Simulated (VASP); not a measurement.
ZnAu, 2 atoms in the cell. Symmetry: Pm-3m, No. 221, cubic system. Conventional cell: a = 3.169 Å, b = 3.169 Å, c = 3.169 Å, α = 90.00°, β = 90.00°, γ = 90.00°. Within 3.6 Å of Zn (site symmetry m-3m) lie 8 Au at 2.74 Å and 6 Zn at 3.17 Å. Au (site symmetry m-3m) has 8 Zn at 2.74 Å and 6 Au at 3.17 Å within 3.6 Å. 

| Item | Value |
| --- | --- |
| Program | VASP 6.6.1 |
| Task | single point |
| Functional | PBE |
| Potentials or basis | VASP PAW PBE potentials, release 64 (Zn, Au) |
| Cutoff | 520 eV |
| k mesh | 6 × 6 × 6 |
| Occupations | gaussian, width 0.05 eV |
| Spin | no spin polarisation |
| Dipole correction | no |
| Further INCAR settings | ALGO = Fast; EDIFF = 1e-06; NBANDS = 18 |

Potentials or basis: VASP PAW PBE potentials, release 64 (Zn, Au).

Command:

```sh
$ cat potpaw_PBE.64/Zn/POTCAR potpaw_PBE.64/Au/POTCAR > POTCAR
$ mpirun -np 1 vasp_std > vasp.out
```

Hardware: 1 thread of Intel(R) Xeon(R) Platinum 8124M CPU @ 3.00GHz (Skylake/Cascade Lake), with other jobs on the host.

Question: How long does it take, and how much memory?

Answer: Wall time 6.7 s on 1 thread of Intel(R) Xeon(R) Platinum 8124M CPU @ 3.00GHz (Skylake/Cascade Lake) (shared host), peak memory 0.14 GiB. Counts: scf iterations 13, k points 20.
